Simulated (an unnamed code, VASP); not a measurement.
**Si47Ge in VASP and in the unnamed code**

```xyz
48
Lattice="-3.3180 3.3180 9.9540 6.6360 -6.6360 0.0000 6.6360 6.6360 -6.6360" Properties=species:S:1:pos:R:3 pbc="T T T"
Ge    0.6656    0.6656    0.6656
Si    3.9836    3.9836   -2.6524
Si    3.9836   -2.6524    3.9836
Si    7.3016    0.6656    0.6656
Si    0.6656    0.6656    7.3016
Si    3.9836    3.9836    3.9836
Si    5.9704   -3.9836    0.6656
Si    9.2884   -0.6656   -2.6524
Si    2.6524   -0.6656    3.9836
Si    5.9704    2.6524    0.6656
Si   -0.6656    2.6524    7.3016
Si    2.6524    5.9704    3.9836
Si    0.6656   -0.6656    2.6524
Si    3.9836    2.6524   -0.6656
Si    3.9836   -3.9836    5.9704
Si    7.3016   -0.6656    2.6524
Si    0.6656   -0.6656    9.2884
Si    3.9836    2.6524    5.9704
Si    2.6524    0.6656   -0.6656
Si    5.9704    3.9836   -3.9836
Si    5.9704   -2.6524    2.6524
Si    9.2884    0.6656   -0.6656
Si    2.6524    0.6656    5.9704
Si    5.9704    3.9836    2.6524
Si    2.6524    2.6524    2.6524
Si    5.9704    5.9704   -0.6656
Si    5.9704   -0.6656    5.9704
Si    9.2884    2.6524    2.6524
Si    5.9704   -0.6656   -0.6656
Si    9.2884    2.6524   -3.9836
Si    7.3016   -2.6524   -0.6656
Si   10.6196    0.6656   -3.9836
Si    3.9836    0.6656    2.6524
Si    7.3016    3.9836   -0.6656
Si    0.6656    3.9836    5.9704
Si    3.9836    7.3016    2.6524
Si   -0.6656    0.6656    3.9836
Si    2.6524    3.9836    0.6656
Si    2.6524   -2.6524    7.3016
Si    5.9704    0.6656    3.9836
Si    2.6524   -2.6524    0.6656
Si    5.9704    0.6656   -2.6524
Si    3.9836   -0.6656    0.6656
Si    7.3016    2.6524   -2.6524
Si    0.6656    2.6524    3.9836
Si    3.9836    5.9704    0.6656
Si    3.9836   -0.6656    7.3016
Si    7.3016    2.6524    3.9836
```

Alike in both runs: task electric field gradients; functional PBE; k mesh 3 × 3 × 2; occupations fermi-dirac, width 0.01 eV; no spin polarisation.

|  | VASP | unnamed code |
| --- | --- | --- |
| version | VASP 6.6.1 | unnamed code |
| potentials or method | VASP PAW PBE potentials, release 64 (Ge_d, Si) | plane-wave PAW, scalar-relativistic |
| plane-wave cutoff (eV) | 520 | 420 |
| valence electrons in the cell | 202 | 202 |

The unnamed code gave:

```
pressure (GPa)                                                : 1.9
traceless stress, the component that is largest in VASP (GPa) : 0.09
rms of the force components (eV/Å)                            : 0.190
size of Vzz on the site where it differs most (V/Å²)          : 10.6
```

Q: Estimate VASP's values.

A: Pressure (GPa): 1.8; traceless stress, the component that is largest in VASP (GPa): 0.09; rms of the force components (eV/Å): 0.188; size of Vzz on the site where it differs most (V/Å²): 11.3.

Atom by atom the forces differ by 0.002 eV/Å (rms over components).

Run times:

|  | VASP | unnamed code |
| --- | --- | --- |
| wall time | not given | 223 s |
| run on | 1 core | 1 thread |
| processor | Intel Xeon 6975P-C (Granite Rapids) | Arm Neoverse V2 |
| launch command | `mpirun -np 1 vasp_std > vasp.out` | `dft run input.yaml --threads 1 --pin off --max-ram 3072MiB --backend cpu --events-out ev --progress --plain --runs-dir out` |

Each run was timed once on a host shared with other jobs, which can slow it. A run may also have computed things that aren't shown. The unnamed code was a development build. These times show the scale of the cost.
